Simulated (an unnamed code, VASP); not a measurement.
## Two plane-wave programs on TiS2

Contents of INCAR:

```
SYSTEM = TiS2
ALGO     = Normal         ! electronic algorithm
DIPOL    = 0.5 0.5 0.626
EDIFF    = 1E-6           ! SCF threshold, eV
ENCUT    = 400            ! plane-wave cutoff, eV
GGA      = PS             ! functional
GGA_COMPAT= .FALSE.      
IDIPOL   = 3            
ISIF     = 2              ! what is computed and relaxed
ISMEAR   = 0              ! smearing method
IVDW     = 13             ! dispersion correction
LASPH    = .TRUE.         ! aspherical terms in the spheres
LCHARG   = .FALSE.        ! write CHGCAR
LDIPOL   = .TRUE.       
LREAL    = .FALSE.        ! projectors in reciprocal space
LWAVE    = .FALSE.        ! write WAVECAR
NBANDS   = 19             ! bands
NELM     = 120            ! most SCF steps
NELMDL   = -8           
PREC     = Accurate       ! precision mode
SIGMA    = 0.04           ! smearing width, eV
```

KPOINTS

```
k-points
0
G
  12 12 1
  0 0 0
```

POSCAR

```
TiS2
1.0
    3.2936230751      0.0000000000      0.0000000000
   -1.6468115375      2.8523612536      0.0000000000
    0.0000000000      0.0000000000     24.4200000000
S Ti
2 1
Direct
    0.3333333333      0.6666666667      0.5666415432
    0.6666666667      0.3333333333      0.6849706580
    0.0000000000      0.0000000000      0.6258321833
```

Input for the unnamed code:

```yaml
crystal:
  lattice:
    - [3.2936230751, 0.0, 0.0]
    - [-1.6468115375, 2.8523612536, 0.0]
    - [0.0, 0.0, 24.42]
  atoms:
    - { symbol: S, position: [0.3333333333, 0.6666666667, 0.5666415432] }
    - { symbol: Ti, position: [0.0, 0.0, 0.6258321833] }
    - { symbol: S, position: [0.6666666667, 0.3333333333, 0.684970658] }
basis:
  ecutwfc: 420
kpoints:
  mp_grid: { grid: [12, 12, 1] }
hamiltonian:
  xc: pbesol
  dispersion: d4
  pseudopotentials: { kind: paw, paw: { folder: soft_1 } }
scf:
  occupations: { method: gaussian, width: 0.04 }
  n_extra_bands: 7
  max_iter: 160
output:
  forces: true
  eigenvalues: true
  write_density: true
  write_potential: true
  elf: true
  volumetric_format: npy
efield:
  axis: 3
  dipole_correction: true
```

Alike in both runs: task single point; functional PBEsol; dispersion D4; k mesh 12 × 12 × 1; occupations gaussian, width 0.04 eV; no spin polarisation.

|  | VASP | unnamed code |
| --- | --- | --- |
| version | VASP 6.6.1 | unnamed code |
| potentials or method | VASP PAW PBE potentials, release 64 (S, Ti_sv), cutoff 400 eV | scalar-relativistic, plane waves, PAW |
| valence electrons in the cell | 24 | 24 |

```csv
,VASP,unnamed code,unnamed code less VASP
gap on the k mesh at the Fermi level (eV),none,none,-
rms of the force components (eV/Å),0.004,0.010,+0.0055
```

VASP's potentials were made for PBE, not for PBEsol, and the unnamed code warns of the same on its side. A gap of «none» marks a metal or a gap that the smearing closes.

Run times:

- unnamed code: 6.3 s of wall time on 2 threads of an Intel Xeon Platinum 8259CL (Skylake/Cascade Lake), started by `dft run input.yaml --threads 2 --pin off --max-ram 5120MiB --backend cpu --events-out ev --progress --plain --runs-dir out`.

Each time is that of a single run on a shared host, so it is rough. A run may also have computed things that aren't shown. The unnamed code was a development build.
